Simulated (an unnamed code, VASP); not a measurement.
Two plane-wave programs on CuO

```
CELL_PARAMETERS angstrom
1.95032 -2.10959 0.00000
1.95032 2.10959 0.00000
0.00000 0.00000 5.05068
ATOMIC_POSITIONS crystal
Cu 0.50000 0.00000 0.00000
Cu 0.00000 0.50000 0.50000
O 0.50000 0.50000 0.25000
O 0.50000 0.50000 0.75000
```

Alike in both runs: task single point; functional RPBE; k mesh 9 × 9 × 5; occupations fermi-dirac, width 0.05 eV; no spin polarisation.

|  | VASP | unnamed code |
| --- | --- | --- |
| version | VASP 6.6.1 | unnamed code |
| potentials or method | VASP PAW PBE potentials, release 64 (Cu_sv_GW, O) | unnamed-code PAW |
| plane-wave cutoff (eV) | 820 | 420 |
| valence electrons in the cell | 50 | 50 |

|  | VASP | unnamed code | unnamed code less VASP |
| --- | --- | --- | --- |
| gap on the k mesh at the Fermi level (eV) | none | none | - |
| pressure (GPa) | 17.5 | 18.3 | +0.80 |
| traceless stress, the component that is largest in VASP (GPa) | 3.51 | 3.49 | -0.024 |

VASP's potentials were made for PBE, not for RPBE. A gap of «none» marks a metal or a gap that the smearing closes. With one functional, cell and mesh, what is left measures potentials, basis and numerics.

Time and hardware:

- unnamed code: 2.2 s of wall time on 2 threads of an Arm Neoverse V2, started by `dft run input.yaml --threads 2 --pin off --max-ram 5632MiB --backend cpu --events-out ev --progress --plain --runs-dir out`.

Each run was timed once on a shared host, so it is rough. A run may also have computed things that aren't shown. The unnamed code was a development build.
